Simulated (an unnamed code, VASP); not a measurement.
# Si2W in VASP and in the unnamed code

```
Si W
1.0
    -1.69246    1.69246    3.44229
     1.69246   -1.69246    3.44229
     1.69246    1.69246   -3.44229
Si W
2 1
Cartesian
  0.0000 0.0000 2.3040
  0.0000 0.0000 4.5806
  0.0000 0.0000 0.0000
```

Alike in both runs: task single point; functional LDA; k mesh 20 × 20 × 20; occupations gaussian, width 0.15 eV; no spin polarisation.

|  | VASP | unnamed code |
| --- | --- | --- |
| version | VASP 6.6.1 | unnamed code |
| potentials or method | VASP PAW LDA potentials, release 64 (Si, W_sv) | scalar-relativistic, plane waves, PAW |
| plane-wave cutoff (eV) | 520 | 420 |
| valence electrons in the cell | 22 | 22 |

VASP gave:

```
gap on the k mesh at the Fermi level (eV)                     : none
pressure (GPa)                                                : 14.8
traceless stress, the component that is largest in VASP (GPa) : 65.07
rms of the force components (eV/Å)                            : 0.275
```

Question: What did the unnamed code give for the same quantities?

Answer: gap on the k mesh at the Fermi level (eV): none; pressure (GPa): 14.2; traceless stress, the component that is largest in VASP (GPa): 64.98; rms of the force components (eV/Å): 0.266.

The unnamed code warns that its potentials were made for another functional, while VASP's fit it. LDA's correlation is that of Perdew and Zunger in VASP and of Perdew and Wang (1992) in the unnamed code. Atom by atom the forces differ by 0.010 eV/Å (rms over components). A gap of «none» marks a metal or a gap that the smearing closes.

Spin-orbit coupling is off throughout.

Time and hardware:

|  | VASP | unnamed code |
| --- | --- | --- |
| wall time | not given | 19 s |
| run on | 1 core | 2 threads |
| processor | Intel Xeon 8259CL | Arm Neoverse N1 |
| launch command | `mpirun -np 1 vasp_std > vasp.out` | `dft run input.yaml --threads 2 --pin off --max-ram 4096MiB --backend cpu --events-out ev --progress --plain --runs-dir out` |

Each run was timed once on a host shared with other jobs, which can slow it. A run may also have computed things that aren't shown. The unnamed code was a development build. These times show the scale of the cost.
